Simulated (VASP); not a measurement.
A run of VASP 6.6.1 is set up as follows.

Contents of INCAR:

```
SYSTEM = PtSe2S
PREC     = Accurate       ! precision mode
ENCUT    = 400            ! plane-wave cutoff, eV
EDIFF    = 1E-6           ! SCF threshold, eV
ISMEAR   = 0              ! smearing method
SIGMA    = 0.05           ! smearing width, eV
LREAL    = .False.        ! projectors in reciprocal space
LASPH    = .True.         ! aspherical terms in the spheres
NELM     = 200            ! most SCF steps
ALGO     = Normal         ! electronic algorithm
ISIF     = 2              ! what is computed and relaxed
LWAVE    = .False.        ! write WAVECAR
LCHARG   = .False.        ! write CHGCAR
ISPIN    = 2              ! spin polarisation
MAGMOM   = 0 0 0 2        ! initial moments
LORBIT   = 11             ! projections on sites
LMAXMIX  = 4              ! l up to which the mixer works
LDIPOL   = .True.       
IDIPOL   = 3            
DIPOL    = 0.5 0.5 0.318
GGA      = PE             ! functional
IVDW     = 12             ! dispersion correction
NBANDS   = 26             ! bands
GGA_COMPAT= .False.      
NELMDL   = -8
```

Contents of KPOINTS:

```
Automatic mesh
0
Gamma
  9 9 1
  0 0 0
```

The input POSCAR:

```
PtSe2S
1.0
    3.7070357926      0.0000000000      0.0000000000
   -1.8535178963      3.2103871691      0.0000000000
    0.0000000000      0.0000000000     19.6490807299
Se Pt S
2 1 1
Direct
    0.6666666667      0.3333333333      0.2035718645
    0.3333333333      0.6666666667      0.3383914404
    0.0000000000      0.0000000000      0.2709816524
    0.7777777778      0.2222222222      0.4610434887
```

Potentials or basis: VASP PAW PBE potentials, release 64 (Se, Pt, S).

Launch:

```bash
$ cat potpaw_PBE.64/Se/POTCAR potpaw_PBE.64/Pt/POTCAR potpaw_PBE.64/S/POTCAR > POTCAR
$ mpirun -np 1 vasp_std > vasp.out
```

(1) What does it give for the site moments?

(2) Predict the net moment.

Answers

(1) Se +0.06, +0.03; Pt +0.05; S +0.91 μB.

(2) 1.65 μB per cell.

Time and hardware: the PBE+D3(BJ) single point behind this (4 atoms in its input) took 9.1 min of wall time on one MPI rank of virtual AMD Turin. The host was shared with other jobs, which can slow a run.
